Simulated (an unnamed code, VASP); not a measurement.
Hf3AlN4: VASP beside the unnamed code

File INCAR:

```
PREC = Accurate ; ENCUT = 600
EDIFF = 1E-7 ; ISMEAR = 0
SIGMA = 0.1 ; LREAL = F
LASPH = T ; NELM = 60
ALGO = Fast ; ISIF = 3
LWAVE = F ; LCHARG = F
GGA = PE ; IBRION = 2
NSW = 100 ; EDIFFG = -0.01
```

File KPOINTS:

```
regular mesh
0
Gamma
  12 12 4
```

File POSCAR:

```
Hf3AlN4
1.0
    3.1684520254      0.0000000000      0.0000000000
    0.0000000000      3.1684520254      0.0000000000
    0.0000000000      0.0000000000      8.8884804066
Hf Al N
3 1 4
Direct
    0.0000000000      0.0000000000      0.7502134447
    0.5000000000      0.5000000000      0.0000000000
    0.0000000000      0.0000000000      0.2497865553
    0.5000000000      0.5000000000      0.5000000000
    0.0000000000      0.0000000000      0.0000000000
    0.5000000000      0.5000000000      0.2732983504
    0.0000000000      0.0000000000      0.5000000000
    0.5000000000      0.5000000000      0.7267016496
```

Input for the unnamed code:

```yaml
crystal:
  lattice:
    - [3.1684520254, 0.0, 0.0]
    - [0.0, 3.1684520254, 0.0]
    - [0.0, 0.0, 8.8884804066]
  atoms:
    - { symbol: Hf, position: [0.0, 0.0, 0.7502134447] }
    - { symbol: Hf, position: [0.5, 0.5, 0.0] }
    - { symbol: Hf, position: [0.0, 0.0, 0.2497865553] }
    - { symbol: Al, position: [0.5, 0.5, 0.5] }
    - { symbol: "N", position: [0.0, 0.0, 0.0] }
    - { symbol: "N", position: [0.5, 0.5, 0.2732983504] }
    - { symbol: "N", position: [0.0, 0.0, 0.5] }
    - { symbol: "N", position: [0.5, 0.5, 0.7267016496] }
basis:
  ecutwfc: 420
kpoints:
  mp_grid: { grid: [12, 12, 4] }
hamiltonian:
  xc: pbe
scf:
  occupations: { method: gaussian, width: 0.1 }
output:
  forces: true
  stress: true
  eigenvalues: true
  write_density: true
  write_potential: true
  elf: true
  volumetric_format: npy
relax:
  adjacent_minimum: "off"
  f_tol: 0.01
  max_steps: 80
  cell: { stress_tol: 0.05 }
```

Alike in both runs: task relaxation of cell and atoms; functional PBE; k mesh 12 × 12 × 4; occupations gaussian, width 0.1 eV; no spin polarisation.

|  | VASP | unnamed code |
| --- | --- | --- |
| version | VASP 6.6.1 | unnamed code |
| potentials or method | VASP PAW PBE potentials, release 64 (Hf_pv, Al, N) | scalar-relativistic, plane waves, PAW |
| plane-wave cutoff (eV) | 600 | 420 |
| valence electrons in the cell | 53 | 101 |

|  | VASP | unnamed code | unnamed code less VASP |
| --- | --- | --- | --- |
| gap on the k mesh at the Fermi level, each at its own relaxed structure (eV) | none | none | - |
| relaxed volume (Å³/atom) | 11.07 | 11.15 | +0.089 |
| relaxed length of the cell vector where the two differ most in proportion (Å) | 8.850 | 8.874 | +0.0240 |

A gap of «none» marks a metal or a gap that the smearing closes. VASP's potentials hold 53 valence electrons a cell and the unnamed code's 101, so a difference there can come from the potentials and not from the codes.

Neither program's run includes spin-orbit coupling.

Run times:

|  | VASP | unnamed code |
| --- | --- | --- |
| wall time | not given | 241 s |
| run on | 1 core | 1 thread |
| processor | virtual AMD Turin | Intel Xeon at 2.5 GHz (Skylake/Cascade Lake) |
| launch command | `mpirun -np 1 vasp_std > vasp.out` | `dft run input.yaml --threads 1 --pin off --max-ram 2560MiB --backend cpu --events-out ev --progress --plain --runs-dir out` |

Each time is that of a single run on a host shared with other jobs, which can slow it. The unnamed code's time covers its whole relaxation, of 4 steps. The unnamed code was a development build. These times show the scale of the cost.
